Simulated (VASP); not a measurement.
Here is a VASP 6.6.1 calculation.

Contents of INCAR:

```
SYSTEM = SrZn2Sb2
ALGO     = Normal         ! electronic algorithm
EDIFF    = 1E-6           ! SCF threshold, eV
ENCUT    = 400            ! plane-wave cutoff, eV
GGA      = PS             ! functional
GGA_COMPAT= .False.      
ISIF     = 2              ! what is computed and relaxed
ISMEAR   = -1             ! smearing method
LASPH    = .True.         ! aspherical terms in the spheres
LCHARG   = .False.        ! write CHGCAR
LREAL    = .False.        ! projectors in reciprocal space
LWAVE    = .False.        ! write WAVECAR
NBANDS   = 30             ! bands
NELM     = 120            ! most SCF steps
NELMDL   = -8           
PREC     = Accurate       ! precision mode
SIGMA    = 0.05           ! smearing width, eV
```

File KPOINTS:

```
k-points
0
Gamma
  3 2 1
  0 0 0
```

File POSCAR:

```
SrZn2Sb2
1.0
   -4.4684750000      0.0000000000      0.0000000000
    0.1744270000      7.7686750000      0.0000000000
    0.0000000000      0.0000000000    -13.7357050000
Zn Sr Sb
2 1 2
Direct
    0.5973774640      0.3460373873      0.9593394005
    0.0760396455      0.6281037629      0.8463378472
    0.5923290648      0.0080183558      0.7770888353
    0.6308296151      0.7162329483      0.9279790881
    0.0772686091      0.2837740026      0.8531985799
```

Potentials or basis: VASP PAW PBE potentials, release 64 (Zn, Sr_sv, Sb).

Run with:

```console
$ cat potpaw_PBE.64/Zn/POTCAR potpaw_PBE.64/Sr_sv/POTCAR potpaw_PBE.64/Sb/POTCAR > POTCAR
$ mpirun -np 1 vasp_std > vasp.out
```

(1) What does it give for the band gap on the k mesh?

(2) Estimate the largest force.

## Answers

(1) 0.49 eV (least direct gap 0.73 eV).

(2) 1.706 eV/Å.

Caveat: the k points lie up to 0.47 Å⁻¹ apart; there is no dipole correction, which matters where the two faces differ; semilocal functionals underestimate gaps, and a narrow one can read as zero; the PAW data sets were made with another functional, which shifts forces and pressure a little; spin-orbit coupling is left out, which moves the levels of the heavy elements.

The PBEsol single point behind this (5 atoms in its input) took 3.2 min of wall time on one MPI rank of Intel Xeon (Emerald Rapids). The host was shared, so the time is rough.
